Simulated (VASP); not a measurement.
# Co (P6/mmm) in VASP: further runs

The runs below take Co through single point, relaxation of cell and atoms, with r2SCAN.

Program: VASP 6.6.1. These are calculated values, not measurements. Logs are shortened: lines on timing, memory, paths and dates and some standing lists are left out, and cuts for length are marked.

## 1. The cell of the first run

The structure is hexagonal, space group P6/mmm (No. 191). The conventional cell has a = 3.859 Å, b = 3.859 Å, c = 2.366 Å, α = 90.00°, β = 90.00°, γ = 120.00°. Co (site symmetry 6/mmm) has 14 Co at 2.37 to 2.52 Å within 3.1 Å. Co (site symmetry -6m2) has 11 Co at 2.23 to 2.52 Å within 2.9 Å.

This isn't the form of Co at room conditions, which is hcp.

## 2. Single point, r2SCAN

Input file POSCAR:

```
Co
1.0
    3.8589857588      0.0000000000      0.0000000000
   -1.9294928794      3.3419796999      0.0000000000
    0.0000000000      0.0000000000      2.3661206660
Co
3
Direct
    0.0000000000      0.0000000000      0.0000000000
    0.3333333333      0.6666666667      0.5000000000
    0.6666666667      0.3333333333      0.5000000000
```

Input file INCAR.step1:

```
SYSTEM = Co
PREC = Accurate
ENCUT = 760
ISMEAR = -1
SIGMA = 0.1
LREAL = .FALSE.
LASPH = .TRUE.
NELM = 120
NBANDS = 32
GGA = PE
ALGO = Normal
EDIFF = 1E-5
LWAVE = .TRUE.
LCHARG = .FALSE.
GGA_COMPAT = .FALSE.
```

Input file INCAR.step2:

```
SYSTEM = Co
PREC = Accurate
ENCUT = 760
EDIFF = 1E-6
ISMEAR = -1
SIGMA = 0.1
LREAL = .FALSE.
LASPH = .TRUE.
NELM = 120
ALGO = Normal
ISIF = 2
LWAVE = .FALSE.
LCHARG = .TRUE.
METAGGA = R2SCAN
LMIXTAU = .TRUE.
LELF = .TRUE.
LVHAR = .TRUE.
NBANDS = 32
ISTART = 1
GGA_COMPAT = .FALSE.
```

Input file KPOINTS:

```
Automatic mesh
0
G
  9 9 13
  0 0 0
```

Potentials or basis: VASP PAW PBE potentials, release 64 (Co_sv).

Command:

```
$ cat potpaw_PBE.64/Co_sv/POTCAR > POTCAR
$ cp INCAR.step1 INCAR
$ mpirun -np 1 vasp_std > vasp.out
$ cp INCAR.step2 INCAR
$ mpirun -np 1 vasp_std > vasp.out
```

OUTCAR:

```text
SYSTEM = Co
   PREC = Accurate
   ENCUT = 760
   EDIFF = 1E-6
   ISMEAR = -1
   LREAL = .FALSE.
   LASPH = .TRUE.
   NELM = 120
   ISIF = 2
   METAGGA = R2SCAN
   ISTART = 1

 ion  position               nearest neighbor table
   1  0.000  0.000  0.000-   2 2.52   3 2.52   2 2.52   3 2.52   2 2.52   2 2.52   3 2.52   3 2.52
                             3 2.52   3 2.52   2 2.52   2 2.52
   2  0.333  0.667  0.500-   3 2.23   3 2.23   3 2.23   1 2.52   1 2.52   1 2.52   1 2.52   1 2.52
                             1 2.52
   3  0.667  0.333  0.500-   2 2.23   2 2.23   2 2.23   1 2.52   1 2.52   1 2.52   1 2.52   1 2.52
                             1 2.52

  LATTYP: Found a hexagonal cell.
 ALAT       =     3.8589857588
 C/A-ratio  =     0.6131457367

  Lattice vectors:

 A1 = (   3.8589857588,   0.0000000000,   0.0000000000)
 A2 = (  -1.9294928794,   3.3419796999,   0.0000000000)
 A3 = (   0.0000000000,   0.0000000000,   2.3661206660)

Analysis of symmetry for initial positions (statically):
=====================================================================
 Subroutine PRICEL returns:
 Original cell was already a primitive cell.

 Routine SETGRP: Setting up the symmetry group for a
 hexagonal supercell.

 Subroutine GETGRP returns: Found 24 space group operations
 (whereof 24 operations were pure point group operations)
 out of a pool of 24 trial point group operations.

The static configuration has the point symmetry D_6h.

Analysis of symmetry for dynamics (positions and initial velocities):
=====================================================================
 Subroutine PRICEL returns:
 Original cell was already a primitive cell.

 Routine SETGRP: Setting up the symmetry group for a
 hexagonal supercell.

 Subroutine GETGRP returns: Found 24 space group operations
 (whereof 24 operations were pure point group operations)
 out of a pool of 24 trial point group operations.

The dynamic configuration has the point symmetry D_6h.

 Subroutine INISYM returns: Found 24 space group operations
 (whereof 24 operations are pure point group operations),
 and found     1 'primitive' translations

----------------------------------------------------------------------------------------

                                     Primitive cell

  volume of cell :      30.5150

  direct lattice vectors                    reciprocal lattice vectors
     3.858985759  0.000000000  0.000000000     0.259135447  0.149611920  0.000000000
    -1.929492879  3.341979700  0.000000000     0.000000000  0.299223840  0.000000000
     0.000000000  0.000000000  2.366120666     0.000000000  0.000000000  0.422632715

  length of vectors
     3.858985759  3.858985759  2.366120666     0.299223840  0.299223840  0.422632715

  position of ions in fractional coordinates (direct lattice)
     0.000000000  0.000000000  0.000000000
     0.333333333  0.666666667  0.500000000
     0.666666667  0.333333333  0.500000000

  ion indices of the primitive-cell ions
   primitive index   ion index
                 1           1
                 2           2
                 3           3

----------------------------------------------------------------------------------------

 KPOINTS: Automatic mesh

Automatic generation of k-mesh.
 Grid dimensions read from file:
 generate k-points for:    9    9   13

 Generating k-lattice:

  Cartesian coordinates                     Fractional coordinates (reciprocal lattice)
     0.028792827  0.016623547  0.000000000     0.111111111  0.000000000  0.000000000
     0.000000000  0.033247093  0.000000000     0.000000000  0.111111111  0.000000000
     0.000000000  0.000000000  0.032510209     0.000000000  0.000000000  0.076923077

  Length of vectors
     0.033247093  0.033247093  0.032510209

  Shift w.r.t. Gamma in fractional coordinates (k-lattice)
     0.000000000  0.000000000  0.000000000

 Subroutine IBZKPT returns following result:
 ===========================================

 Found     84 irreducible k-points:

 Following reciprocal coordinates:
            Coordinates               Weight
  0.000000  0.000000  0.000000      1.000000
  0.111111 -0.000000  0.000000      6.000000
  0.222222  0.000000  0.000000      6.000000
  0.333333  0.000000  0.000000      6.000000
  0.444444  0.000000  0.000000      6.000000
  0.111111  0.111111  0.000000      6.000000
[... 16 lines left out ...]
  0.333333  0.222222  0.076923     24.000000
  0.333333  0.333333  0.076923      4.000000
 [... further k-points ...]
   k-points           NKPTS =     84   k-points in BZ     NKDIM =     84   number of bands    NBANDS=     32
   number of dos      NEDOS =    301   number of ions     NIONS =      3
   total plane-waves  NPLWV =  31104
   dimension x,y,z NGX =    36 NGY =   36 NGZ =   24
   dimension x,y,z NGXF=    72 NGYF=   72 NGZF=   48
   ions per type =               3
   NGX,Y,Z   is equivalent  to a cutoff of  15.51, 15.51, 16.86 a.u.
   NGXF,Y,Z  is equivalent  to a cutoff of  31.02, 31.02, 33.73 a.u.
 SYSTEM =  Co
   PREC   = accura    normal or accurate (medium, high low for compatibility)
   ISTART =      1    job   : 0-new  1-cont  2-samecut
   ICHARG =      0    charge: 1-file 2-atom 10-const
   ISPIN  =      1    spin polarized calculation?
   LNONCOLLINEAR =      F non collinear calculations
   LSORBIT =      F    spin-orbit coupling
   LASPH  =      T    aspherical Exc in radial PAW
   ENCUT  =  760.0 eV  55.86 Ry    7.47 a.u.   8.67  8.67  5.32*2*pi/ulx,y,z
   NELM   =    120;   NELMIN=  2; NELMDL=  0     # of ELM steps
   EDIFF  = 0.1E-05   stopping-criterion for ELM
   LREAL  =      F    real-space projection
   EDIFFG = 0.1E-04   stopping-criterion for IOM
   NSW    =      0    number of steps for IOM
   IBRION =     -1    ionic relax: 0-MD 1-quasi-New 2-CG
   NFREE  =      0    steps in history (QN), initial steepest desc. (CG)
   ISIF   =      2    stress and relaxation
   ISYM   =      2    0-nonsym 1-usesym 2-fastsym
   POTIM  = 0.5000    time-step for ionic-motion
   TEBEG  =    0.0;   TEEND  =   0.0 temperature during run
   PSTRESS=    0.0 pullay stress
   NELECT =      51.0000    total number of electrons
   NUPDOWN=      -1.0000    fix difference up-down
   EMIN   =  10.00;   EMAX   =-10.00  energy-range for DOS
   EFERMI =   0.00;   METHOD = LEGACY
   ISMEAR =    -1;   SIGMA  =   0.10  broadening in eV -4-tet -1-fermi 0-gaus
   EFERMI_NEDOS =   21; number of points for ismear=-14 and -15
   IALGO  =     38    algorithm
   IMIX   =      4    mixing-type and parameters
     AMIX     =   0.40;   BMIX     =  1.00
     AMIX_MAG =   1.60;   BMIX_MAG =  1.00
  volume/ion in A,a.u.               =      10.17        68.64
  Fermi-wavevector in a.u.,A,eV,Ry     =   1.942795  3.671350 51.354532  3.774452
  Thomas-Fermi vector in A             =   2.972127
   LORBIT       =      0    0 simple, 1 ext, 2 COOP (PROOUT), +10 PAW based schemes
   METAGGA = R2SCAN    functional components
   LHFCALC =     F    Hartree Fock is set to
   AEXX    =    0.0000 exact exchange contribution
   IVDW    =     0    specifies the selected vdW correction
   LEPSILON=     F    determine dielectric tensor
   LRPA    =     F    only Hartree local field effects (RPA)
 non-spin polarized calculation
  energy-cutoff  :      760.00
  volume of cell :       30.52
 maximum number of plane-waves:      1468
 NGX is ok and might be reduce to    36

 number of electron      51.0000024 magnetization

 Free energy of the ion-electron system (eV)
  ---------------------------------------------------
  ext. energy  EPLUGINS =         0.00000000
  ---------------------------------------------------
  free energy    TOTEN  =       -38.05016315 eV

  energy without entropy =      -37.77563146  energy(sigma->0) =      -37.91289730

 E-fermi :  12.8111     XC(G=0): -15.6040

 val. band max:       12.8089715727   @ k =   0.3333   0.0000   0.2308
 cond. band min:      12.8157478755   @ k =   0.1111   0.1111   0.3846
 fundamental gap:      0.0067763029
 Fermi energy:        12.8111006069

 k-point     1 :       0.0000    0.0000    0.0000
  band No.  band energies     occupation
      1     -85.8390      2.00000
      2     -85.7192      2.00000
      3     -85.6990      2.00000
      4     -47.9111      2.00000
      5     -47.9111      2.00000
      6     -47.6565      2.00000
[... 24 lines left out ...]
     31      20.2627      0.00000
     32      20.2627      0.00000

 k-point     2 :       0.1111   -0.0000    0.0000
  band No.  band energies     occupation
      1     -85.8354      2.00000
      2     -85.7222      2.00000
      3     -85.6997      2.00000
      4     -47.9209      2.00000
      5     -47.9092      2.00000
      6     -47.6432      2.00000
[... 24 lines left out ...]
     31      21.2534      0.00000
     32      22.2268      0.00000

 k-point     3 :       0.2222    0.0000    0.0000
  band No.  band energies     occupation
      1     -85.8252      2.00000
      2     -85.7307      2.00000
      3     -85.7015      2.00000
      4     -47.9427      2.00000
      5     -47.8971      2.00000
      6     -47.6141      2.00000
[... 24 lines left out ...]
     31      21.2254      0.00000
     32      24.3511      0.00000

 k-point     4 :       0.3333    0.0000    0.0000
  band No.  band energies     occupation
      1     -85.8105      2.00000
      2     -85.7434      2.00000
      3     -85.7036      2.00000
      4     -47.9639      2.00000
      5     -47.8678      2.00000
      6     -47.6166      2.00000
[... 24 lines left out ...]
     31      21.1365      0.00000
     32      26.6072      0.00000

 k-point     5 :       0.4444    0.0000    0.0000
  band No.  band energies     occupation
      1     -85.7963      2.00000
      2     -85.7563      2.00000
      3     -85.7050      2.00000
      4     -47.9763      2.00000
      5     -47.8305      2.00000
      6     -47.6616      2.00000
[... 584 lines left out ...]
     31      21.8913      0.00000
     32      29.0691      0.00000

 k-point    22 :       0.2222    0.2222    0.0769
  band No.  band energies     occupation
      1     -85.8002      2.00000
      2     -85.7480      2.00000
      3     -85.7033      2.00000
      4     -47.9548      2.00000
      5     -47.8576      2.00000
      6     -47.6524      2.00000
[... 24 lines left out ...]
     31      23.9385      0.00000
     32      24.0286      0.00000

 k-point    23 :       0.3333    0.2222    0.0769
  band No.  band energies     occupation
      1     -85.7861      2.00000
      2     -85.7606      2.00000
      3     -85.7048      2.00000
      4     -47.9580      2.00000
      5     -47.8189      2.00000
      6     -47.7112      2.00000
[... 24 lines left out ...]
     31      23.8035      0.00000
     32      26.3187      0.00000

 k-point    24 :       0.3333    0.3333    0.0769
  band No.  band energies     occupation
      1     -85.7730      2.00000
      2     -85.7730      2.00000
      3     -85.7056      2.00000
      4     -47.9545      2.00000
      5     -47.7725      2.00000
      6     -47.7725      2.00000
[... 24 lines left out ...]
     31      26.1034      0.00000
     32      26.2692      0.00000

 [... further k-points ...]
[... 5 lines left out ...]
  --------------------------------------------------------------------------------------
  -------------------------------------------------------------------------------------
  Total       -0.1174673     -0.1174673     -0.1385556     -0.0000000      0.0000000     -0.0000000
  in kB       -6.1675666     -6.1675666     -7.2747966     -0.0000000      0.0000000     -0.0000000
  external PRESSURE =      -6.5366433 kB  Pullay stress =       0.0000000 kB

 VOLUME and BASIS-vectors are now :
 -----------------------------------------------------------------------------
  energy-cutoff  :      760.00
  volume of cell :       30.52
      direct lattice vectors                 reciprocal lattice vectors
     3.858985759  0.000000000  0.000000000     0.259135447  0.149611920  0.000000000
    -1.929492879  3.341979700  0.000000000     0.000000000  0.299223840  0.000000000
     0.000000000  0.000000000  2.366120666     0.000000000  0.000000000  0.422632715

 POSITION                                       TOTAL-FORCE (eV/Angst)
 -----------------------------------------------------------------------------------
      0.00000      0.00000      0.00000         0.000000      0.000000      0.000000
     -0.00000      2.22799      1.18306        -0.000000     -0.000000      0.000000
      1.92949      1.11399      1.18306        -0.000000      0.000000      0.000000
 -----------------------------------------------------------------------------------
    total drift:                                0.000000      0.000000     -0.000000

  FREE ENERGIE OF THE ION-ELECTRON SYSTEM (eV)
  ---------------------------------------------------
  free  energy   TOTEN  =       -38.0501631505 eV

  energy  without entropy=      -37.7756314588  energy(sigma->0) =      -37.91289730
```

It took 5.5 min on 1 thread of Intel Xeon Platinum 8375C at 2.90GHz (Ice Lake), shared host; peak memory 0.24 GiB.

What came out:

```yaml
Free_energy: -38.0502 eV
Pressure: -0.7 GPa
Band_gap_on_the_k_mesh: zero (an odd number of electrons rules out a gap without spin polarisation)
```

Caveat: the PAW data sets were made with another functional, which shifts forces and pressure a little; the run has no spin polarisation. Spin polarisation is off, so any magnetic state and its effect on volume and gap are missing.

(Part 1 of 2 ends here.)
